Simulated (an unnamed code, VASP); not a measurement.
## Two plane-wave programs on S3N2O

Contents of INCAR:

```
PREC = Accurate ; ENCUT = 600
EDIFF = 1E-6 ; ISMEAR = 0
SIGMA = 0.1 ; LREAL = F
LASPH = T ; NELM = 150
ALGO = Normal ; ISIF = 3
LWAVE = F ; LCHARG = F
ISPIN = 2 ; MAGMOM = 0 0 0 0 0 1.97
LORBIT = 11 ; GGA = PE
IBRION = 2 ; NSW = 90
EDIFFG = -0.04
```

The input KPOINTS:

```
regular mesh
0
Gamma
  3 3 6
```

File POSCAR:

```
S3N2O
1.0
    5.8886134092      0.0000000000      0.0000000000
   -2.9443067046      5.0996888053      0.0000000000
    0.0000000000      0.0000000000      3.6847734030
S N O
3 2 1
Direct
    0.5000000000      0.0000000000      0.5000000000
    0.5000000000      0.5000000000      0.5000000000
    0.0000000000      0.5000000000      0.5000000000
    0.3333333333      0.6666666667      0.0000000000
    0.6666666667      0.3333333333      0.0000000000
    0.0000000000      0.0000000000      0.0000000000
```

Input for the unnamed code:

```yaml
crystal:
  lattice:
    - [5.8886134092, 0.0, 0.0]
    - [-2.9443067046, 5.0996888053, 0.0]
    - [0.0, 0.0, 3.684773403]
  atoms:
    - { symbol: S, position: [0.5, 0.0, 0.5] }
    - { symbol: S, position: [0.5, 0.5, 0.5] }
    - { symbol: S, position: [0.0, 0.5, 0.5] }
    - { symbol: "N", position: [0.3333333333, 0.6666666667, 0.0] }
    - { symbol: "N", position: [0.6666666667, 0.3333333333, 0.0] }
    - { symbol: O, position: [0.0, 0.0, 0.0], spin: 1.97 }
basis:
  ecutwfc: 420
kpoints:
  mp_grid: { grid: [3, 3, 6] }
hamiltonian:
  xc: pbe
scf:
  occupations: { method: gaussian, width: 0.1 }
  lower_state_search: "off"
output:
  forces: true
  stress: true
  eigenvalues: true
  populations: true
magnetization:
  spin_polarized: true
relax:
  adjacent_minimum: "off"
  f_tol: 0.04
  max_steps: 70
  cell: { stress_tol: 0.4 }
```

Alike in both runs: task relaxation of cell and atoms; functional PBE; k mesh 3 × 3 × 6; occupations gaussian, width 0.1 eV; collinear spin.

|  | VASP | unnamed code |
| --- | --- | --- |
| version | VASP 6.6.1 | unnamed code |
| potentials or method | VASP PAW PBE potentials, release 64 (S, N, O), cutoff 600 eV | scalar-relativistic, plane waves, PAW |
| valence electrons in the cell | 34 | 34 |

|  | VASP | unnamed code | unnamed code less VASP |
| --- | --- | --- | --- |
| gap on the k mesh at the Fermi level, each at its own relaxed structure (eV) | none | none | - |
| net moment per atom (μB) | 0.27 | 0.27 | +0.002 |
| size of the moment on the site where the two differ most (μB) | 1.25 | 1.51 | +0.266 |
| relaxed volume (Å³/atom) | 12.70 | 12.79 | +0.098 |
| relaxed cell length with the largest relative difference (Å) | 5.606 | 5.626 | +0.0198 |

Site moments also hang on the region over which each program counts them. A gap of «none» marks a metal or a gap that the smearing closes.

The k mesh is coarse, so the values compare programs but aren't converged. Noted on VASP's run: the volume moved by over 15 %.

Time and hardware:

|  | unnamed code | VASP |
| --- | --- | --- |
| wall time | 115 s | not given |
| run on | 1 thread | 1 core |
| processor | Intel Xeon at 2.5 GHz (Skylake/Cascade Lake) | Intel Xeon 6975P-C (Granite Rapids) |
| launch command | `dft run input.yaml --threads 1 --pin off --max-ram 2560MiB --backend cpu --events-out ev --progress --plain --runs-dir out` | `mpirun -np 1 vasp_std > vasp.out` |

Each run was timed once on a shared host, so it is rough. The unnamed code's time covers its whole relaxation, of 10 steps. The unnamed code was a development build.
